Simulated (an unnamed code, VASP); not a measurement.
# Ti2Cd: VASP beside the unnamed code

INCAR

```
PREC = Accurate ; ENCUT = 520
EDIFF = 1E-8 ; ISMEAR = -1
SIGMA = 0.08 ; LREAL = False
LASPH = True ; NELM = 60
ALGO = Normal ; ISIF = 2
LWAVE = False ; LCHARG = False
GGA = CA ; LEFG = True
NBANDS = 25
```

File KPOINTS:

```
Automatic mesh
0
Gamma
  16 16 16
```

Contents of POSCAR:

```
Ti2Cd
1.0
   -1.4611500000      1.4611500000      6.7100000000
    1.4611500000     -1.4611500000      6.7100000000
    1.4611500000      1.4611500000     -6.7100000000
Ti Cd
2 1
Direct
    0.3240000000      0.3240000000      0.0000000000
    0.6760000000      0.6760000000      0.0000000000
    0.0000000000      0.0000000000      0.0000000000
```

Input for the unnamed code:

```yaml
crystal:
  lattice:
    - [-1.46115, 1.46115, 6.71]
    - [1.46115, -1.46115, 6.71]
    - [1.46115, 1.46115, -6.71]
  atoms:
    - { symbol: Ti, position: [0.324, 0.324, 0.0] }
    - { symbol: Ti, position: [0.676, 0.676, 0.0] }
    - { symbol: Cd, position: [0.0, 0.0, 0.0] }
kpoints:
  mp_grid: { grid: [16, 16, 16] }
scf:
  occupations: { method: fermi_dirac, width: 0.08 }
hamiltonian:
  xc: lda
  pseudopotentials: { kind: all_electron, datasets: crystal }
output:
  forces: true
  stress: true
  eigenvalues: true
  efg: { contact_densities: true }
```

Change from the starting cell: equal xx and yy strain of +2 %, crystal datasets.

Alike in both runs: task electric field gradients; functional LDA; k mesh 16 × 16 × 16; occupations fermi-dirac, width 0.08 eV; no spin polarisation.

```csv
,VASP,unnamed code
version,VASP 6.6.1,unnamed code
potentials or method,"VASP PAW LDA potentials, release 64 (Ti_sv, Cd), cutoff 520 eV","all-electron PAW with datasets made for the crystal, scalar-relativistic"
```

|  | VASP | unnamed code | unnamed code less VASP |
| --- | --- | --- | --- |
| pressure (GPa) | -10.8 | -11.1 | -0.28 |
| traceless stress, the component that is largest in VASP (GPa) | 0.78 | 0.79 | +0.006 |
| rms of the force components (eV/Å) | 0.153 | 0.145 | -0.0076 |
| size of Vzz on the site where it differs most (V/Å²) | 84.3 | 91.3 | +6.98 |

LDA's correlation is that of Perdew and Zunger in VASP and of Perdew and Wang (1992) in the unnamed code. Atom by atom the forces differ by 0.008 eV/Å (rms over components). The unnamed code ran all-electron here, and VASP with PAW potentials.

Run times:

|  | VASP | unnamed code |
| --- | --- | --- |
| wall time | not given | 40 s |
| run on | 1 core | 1 thread |
| processor | Intel Xeon 8259CL | Arm Neoverse V2 |
| launch command | `mpirun -np 1 vasp_std > vasp.out` | `dft run input.yaml --threads 1 --pin off --max-ram 4096MiB --backend cpu --events-out ev --progress --plain --runs-dir out` |

Each time is that of a single run on a host shared with other jobs, which can slow it. A run may also have computed things that aren't shown. The unnamed code was a development build. These times show the scale of the cost.
